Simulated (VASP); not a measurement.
Input of a VASP 6.6.1 run:

Contents of POSCAR:

```
Ge
1.0
    2.8377960000     -2.8377960000      0.0000000000
    0.0000000000      2.8377960000     -2.8377960000
    5.6678020000      5.6678020000      5.6678020000
Ge
6
Direct
    0.0000000000      0.0000000000      0.9998400000
    0.0000000000      0.0000000000      0.2501600000
    0.3333330000      0.6666670000      0.3331730000
    0.3333330000      0.6666670000      0.5834930000
    0.6666670000      0.3333330000      0.6665070000
    0.6666670000      0.3333330000      0.9168270000
```

The input INCAR.step1:

```
PREC = Accurate ; ENCUT = 450
ISMEAR = -1 ; SIGMA = 0.05
LREAL = F ; LASPH = T
NELM = 120 ; NBANDS = 51
GGA = PE ; ALGO = Normal
EDIFF = 1E-5 ; LWAVE = T
LCHARG = F ; GGA_COMPAT = F
```

INCAR.step2

```
PREC = Accurate ; ENCUT = 450
EDIFF = 1E-6 ; ISMEAR = -1
SIGMA = 0.05 ; LREAL = F
LASPH = T ; NELM = 120
ALGO = Normal ; ISIF = 2
LWAVE = F ; LCHARG = F
METAGGA = R2SCAN ; LMIXTAU = T
NBANDS = 51 ; ISTART = 1
GGA_COMPAT = F
```

Contents of KPOINTS:

```
regular mesh
0
Gamma
  4 4 2
```

Potentials or basis: VASP PAW PBE potentials, release 64 (Ge_d).

Command:

```bash
$ cat potpaw_PBE.64/Ge_d/POTCAR > POTCAR
$ cp INCAR.step1 INCAR
$ mpirun -np 1 vasp_std > vasp.out
$ cp INCAR.step2 INCAR
$ mpirun -np 1 vasp_std > vasp.out
```

(1) What does it give for the pressure?

(2) Estimate the band gap on the k mesh.

## Answers

(1) -0.2 GPa.

(2) 0.31 eV.

Caveat: the k points lie up to 0.45 Å⁻¹ apart; the PAW data sets were made with another functional, which shifts forces and pressure a little.

Time and hardware: the r2SCAN single point behind this (6 atoms in its input) took 2 min on one MPI rank of Intel Xeon Platinum 8488C (Sapphire Rapids). The host was shared with other jobs.
